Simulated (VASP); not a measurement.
# Au (I4/mmm) in VASP: a series of runs

The runs below take Au through single point, with PBEsol.

All numbers are computed with VASP 6.6.1; they aren't measurements. Logs are shortened: lines on timing, memory, paths and dates and some standing lists are left out, and cuts for length are marked.

## 1. The cell of the first run

The structure is tetragonal, space group I4/mmm (No. 139). Conventional cell: a = 3.315 Å, b = 3.315 Å, c = 3.464 Å, α = 90.00°, β = 90.00°, γ = 90.00°. Au (site symmetry 4/mmm) has 14 Au at 2.91 to 3.46 Å within 3.8 Å.

## 2. Single point, PBEsol (strain +0.0450 x Voigt [0, 1, 0, 0, 0, 0])

Input file INCAR:

```
PREC     = Accurate       # precision mode
ENCUT    = 520            # plane-wave cutoff, eV
EDIFF    = 1E-7           # SCF threshold, eV
ISMEAR   = 0              # smearing method
SIGMA    = 0.15           # smearing width, eV
LREAL    = F              # projectors in reciprocal space
LASPH    = T              # aspherical terms in the spheres
NELM     = 80             # most SCF steps
ALGO     = Fast           # electronic algorithm
ISIF     = 2              # what is computed and relaxed
LWAVE    = F              # write WAVECAR
LCHARG   = T              # write CHGCAR
GGA      = PS             # functional
LELF     = T              # ELF
LVHAR    = T            
NBANDS   = 12             # bands
```

Input file KPOINTS:

```
regular mesh
0
Gamma
  20 20 20
```

Input file POSCAR:

```
Au
1.0
   -1.6572690000      1.7318461050      1.6572690000
    1.6572690000     -1.7318461050      1.6572690000
    1.6572690000      1.7318461050     -1.6572690000
Au
1
Direct
    0.0000000000      0.0000000000      0.0000000000
```

Potentials or basis: VASP PAW PBE potentials, release 64 (Au).

The run is started by

```bash
$ cat potpaw_PBE.64/Au/POTCAR > POTCAR
$ mpirun -np 1 vasp_std > vasp.out
```

OUTCAR:

```text
PREC = Accurate
   ENCUT = 520
   EDIFF = 1E-7
   ISMEAR = 0
   LREAL = F
   LASPH = T
   NELM = 80
   ISIF = 2
   GGA = PS

 ion  position               nearest neighbor table
   1  0.000  0.000  0.000-

  LATTYP: Found a body centered tetragonal cell.
 ALAT       =     3.3145380000
 C/A-ratio  =     1.0450000000

  Lattice vectors:

 A1 = (  -1.6572690000,  -1.7318461050,   1.6572690000)
 A2 = (   1.6572690000,  -1.7318461050,  -1.6572690000)
 A3 = (   1.6572690000,   1.7318461050,   1.6572690000)

Analysis of symmetry for initial positions (statically):
=====================================================================
 Subroutine PRICEL returns:
 Original cell was already a primitive cell.

 Routine SETGRP: Setting up the symmetry group for a
 body centered tetragonal supercell.

 Subroutine GETGRP returns: Found 16 space group operations
 (whereof 16 operations were pure point group operations)
 out of a pool of 16 trial point group operations.

The static configuration has the point symmetry D_4h.

Analysis of symmetry for dynamics (positions and initial velocities):
=====================================================================
 Subroutine PRICEL returns:
 Original cell was already a primitive cell.

 Routine SETGRP: Setting up the symmetry group for a
 body centered tetragonal supercell.

 Subroutine GETGRP returns: Found 16 space group operations
 (whereof 16 operations were pure point group operations)
 out of a pool of 16 trial point group operations.

The dynamic configuration has the point symmetry D_4h.

 Subroutine INISYM returns: Found 16 space group operations
 (whereof 16 operations are pure point group operations),
 and found     1 'primitive' translations

----------------------------------------------------------------------------------------

                                     Primitive cell

  volume of cell :      19.0263

  direct lattice vectors                    reciprocal lattice vectors
    -1.657269000  1.731846105  1.657269000     0.000000000  0.288709256  0.301701172
     1.657269000 -1.731846105  1.657269000     0.301701172  0.000000000  0.301701172
     1.657269000  1.731846105 -1.657269000     0.301701172  0.288709256  0.000000000

  length of vectors
     2.914167464  2.914167464  2.914167464     0.417584281  0.426669890  0.417584281
[... 85 lines left out ...]
   ISIF   =      2    stress and relaxation
   ISYM   =      2    0-nonsym 1-usesym 2-fastsym
   POTIM  = 0.5000    time-step for ionic-motion
   TEBEG  =    0.0;   TEEND  =   0.0 temperature during run
   PSTRESS=    0.0 pullay stress
   NELECT =      11.0000    total number of electrons
   NUPDOWN=      -1.0000    fix difference up-down
   EMIN   =  10.00;   EMAX   =-10.00  energy-range for DOS
   EFERMI =   0.00;   METHOD = LEGACY
   ISMEAR =     0;   SIGMA  =   0.15  broadening in eV -4-tet -1-fermi 0-gaus
   EFERMI_NEDOS =   21; number of points for ismear=-14 and -15
   IALGO  =     68    algorithm
   IMIX   =      4    mixing-type and parameters
     AMIX     =   0.40;   BMIX     =  1.00
     AMIX_MAG =   1.60;   BMIX_MAG =  1.00
  volume/ion in A,a.u.               =      19.03       128.40
  Fermi-wavevector in a.u.,A,eV,Ry     =   1.363810  2.577228 25.306543  1.859978
  Thomas-Fermi vector in A             =   2.490181
   LORBIT       =      0    0 simple, 1 ext, 2 COOP (PROOUT), +10 PAW based schemes
   GGA     = PS    functional components
   LHFCALC =     F    Hartree Fock is set to
   AEXX    =    0.0000 exact exchange contribution
   IVDW    =     0    specifies the selected vdW correction
   LEPSILON=     F    determine dielectric tensor
   LRPA    =     F    only Hartree local field effects (RPA)
 non-spin polarized calculation
 RMM-DIIS sequential band-by-band and
 Gauss-broadening in eV      SIGMA  =   0.15
  energy-cutoff  :      520.00
  volume of cell :       19.03
 maximum number of plane-waves:       539
 NGX is ok and might be reduce to    24

 number of electron      11.0000001 magnetization

 Free energy of the ion-electron system (eV)
  ---------------------------------------------------
  ext. energy  EPLUGINS =         0.00000000
  ---------------------------------------------------
  free energy    TOTEN  =        -3.80740067 eV

  energy without entropy =       -3.80330825  energy(sigma->0) =       -3.80535446

 E-fermi :   7.5806     XC(G=0): -12.2428

 val. band max:        7.5678150286   @ k =  -0.4500   0.4500   0.1000
 cond. band min:       7.6071121123   @ k =   0.0500   0.4500   0.0000
 fundamental gap:      0.0392970838
 Fermi energy:         7.5805608887

 k-point     1 :       0.0000    0.0000    0.0000
  band No.  band energies     occupation
      1      -1.2508      2.00000
      2       3.1899      2.00000
      3       3.1899      2.00000
      4       3.4242      2.00000
      5       4.7433      2.00000
      6       5.0096      2.00000
      7      23.5302      0.00000
      8      24.2095      0.00000
      9      24.2095      0.00000
     10      29.1177      0.00000
     11      30.3471      0.00000
     12      30.3473      0.00000
[... 331 lines left out ...]
 k-point    24 :      -0.4000    0.0500    0.0000
  band No.  band energies     occupation
      1       1.2431      2.00000
      2       2.5745      2.00000
      3       4.4449      2.00000
      4       4.7249      2.00000
      5       5.1064      2.00000
      6       5.8851      2.00000
      7      13.7208      0.00000
      8      20.5316      0.00000
      9      21.7916      0.00000
     10      27.6930      0.00000
     11      28.2214      0.00000
     12      30.3744      0.00000

 [... further k-points ...]

------------------------ aborting loop because EDIFF is reached ----------------------------------------

  FORCE on cell =-STRESS in cart. coord.  units (eV):
  Direction    XX          YY          ZZ          XY          YZ          ZX
  --------------------------------------------------------------------------------------
  -------------------------------------------------------------------------------------
  Total       -1.6629460     -1.6225179     -1.6629460      0.0000000      0.0000000      0.0000000
  in kB     -140.0339748   -136.6295966   -140.0339748      0.0000000      0.0000000      0.0000000
  external PRESSURE =    -138.8991821 kB  Pullay stress =       0.0000000 kB

 VOLUME and BASIS-vectors are now :
 -----------------------------------------------------------------------------
  energy-cutoff  :      520.00
  volume of cell :       19.03
      direct lattice vectors                 reciprocal lattice vectors
    -1.657269000  1.731846105  1.657269000     0.000000000  0.288709256  0.301701172
     1.657269000 -1.731846105  1.657269000     0.301701172  0.000000000  0.301701172
     1.657269000  1.731846105 -1.657269000     0.301701172  0.288709256  0.000000000

 POSITION                                       TOTAL-FORCE (eV/Angst)
 -----------------------------------------------------------------------------------
      0.00000      0.00000      0.00000         0.000000      0.000000     -0.000000
 -----------------------------------------------------------------------------------
    total drift:                                0.000000      0.000000      0.000000

  FREE ENERGIE OF THE ION-ELECTRON SYSTEM (eV)
  ---------------------------------------------------
  free  energy   TOTEN  =        -3.8074006678 eV

  energy  without entropy=       -3.8033082514  energy(sigma->0) =       -3.80535446
```

stdout:

```text
POSCAR found type information on POSCAR Au
 POSCAR found :  1 types and       1 ions
 scaLAPACK will be used
 -----------------------------------------------------------------------------
|                                                                             |
|                                                                             |
|     You enforced a specific xc type in the INCAR file but a different       |
|     I HOPE YOU KNOW WHAT YOU ARE DOING!                                     |
|                                                                             |
 -----------------------------------------------------------------------------

 LDA part: xc-table for (Slater+PW92), standard interpolation
 POSCAR, INCAR and KPOINTS ok, starting setup
 FFT: planning ... GRIDC
 FFT: planning ... GRID_SOFT
 FFT: planning ... GRID
 WAVECAR not read
 entering main loop
```

Run time: 42 s. Hardware: 1 thread of Intel Xeon 6975P-C (Granite Rapids), shared host; peak memory 0.26 GiB.

Results:

| Quantity | Value |
| --- | --- |
| Free energy | -3.8074 eV |
| Pressure | -13.9 GPa |
| Band gap on the k mesh | zero (an odd number of electrons rules out a gap without spin polarisation) |

Caveat: the cell differs from its parent crystal (strain +0.0450 x Voigt [0, 1, 0, 0, 0, 0]); the cell stands under tension; the PAW data sets were made with another functional, which shifts forces and pressure a little; spin-orbit coupling is left out, which moves the levels of the heavy elements.

(Part 1 of 2 ends here.)

The gap in the log of VASP goes by the Fermi energy; the results here count the filled bands.